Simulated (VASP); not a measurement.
Input of a VASP 6.6.1 run:

File INCAR:

```
SYSTEM = ZrC
PREC = Accurate
ENCUT = 600
EDIFF = 1E-6
ISMEAR = 0
SIGMA = 0.05
LREAL = .False.
LASPH = .True.
NELM = 120
ALGO = Normal
ISIF = 2
LWAVE = .False.
LCHARG = .False.
GGA = PS
NBANDS = 15
GGA_COMPAT = .False.
```

Contents of KPOINTS:

```
regular mesh
0
Gamma
  8 8 8
  0 0 0
```

Contents of POSCAR:

```
ZrC
1.0
    0.0000000000      2.3029280535      2.3029280535
    2.3029280535      0.0000000000      2.3029280535
    2.3029280535      2.3029280535      0.0000000000
Zr C
1 1
Direct
    0.5000000000      0.5000000000      0.5000000000
    0.0000000000      0.0000000000      0.0000000000
```

Potentials or basis: VASP PAW PBE potentials, release 64 (Zr_sv, C).

Command:

```console
$ cat potpaw_PBE.64/Zr_sv/POTCAR potpaw_PBE.64/C/POTCAR > POTCAR
$ mpirun -np 1 vasp_std > vasp.out
```

Estimate the pressure.

10.8 GPa.

Predict the band gap on the k mesh.

zero (bands 8 and 9 overlap by 1.35 eV).

Caveat: the cell stands under pressure; the PAW data sets were made with another functional, which shifts forces and pressure a little.

Run time: the PBEsol single point behind this (2 atoms in its input) took 15 s of wall time on one MPI rank of Intel Xeon 8481C. The host was shared with other jobs, which can slow a run.
